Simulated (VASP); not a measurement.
Write the native input for VASP 6.6.1 that does the following.

```yaml
Task: single point
Functional: PBE
Potentials_or_basis: VASP PAW PBE potentials, release 64 (Fe, Co)
Cutoff: 600 eV
k_mesh: 16 × 16 × 16
Occupations: gaussian, width 0.05 eV
Spin: no spin polarisation
Dipole_correction: no
Further_INCAR_settings: ALGO = Normal; EDIFF = 1e-06; NBANDS = 16
```

The structure of FeCo (Wairauite) lies in POSCAR:

```
FeCo
1.0
    2.7605023503      0.0000000000      0.0000000000
    0.0000000000      2.7605023503      0.0000000000
    0.0000000000      0.0000000000      2.7605023503
Fe Co
1 1
Direct
    0.5000000000      0.5000000000      0.5000000000
    0.0000000000      0.0000000000      0.0000000000
```

One way to write it, as run:

INCAR

```
SYSTEM = FeCo
ALGO = Normal
EDIFF = 1E-6
ENCUT = 600
GGA = PE
GGA_COMPAT = .False.
ISIF = 2
ISMEAR = 0
LASPH = .True.
LCHARG = .False.
LREAL = .False.
LWAVE = .False.
NBANDS = 16
NELM = 120
PREC = Accurate
SIGMA = 0.05
```

KPOINTS

```
k-points
0
Gamma
  16 16 16
  0 0 0
```

Potentials or basis: VASP PAW PBE potentials, release 64 (Fe, Co).

Launch:

```console
$ cat potpaw_PBE.64/Fe/POTCAR potpaw_PBE.64/Co/POTCAR > POTCAR
$ mpirun -np 1 vasp_std > vasp.out
```

Results of the run:

* Pressure: -0.8 GPa

Caveat: the run has no spin polarisation.

Run time: 96 s on 1 thread of Intel Xeon 8259CL (shared host), peak memory 0.2 GiB.
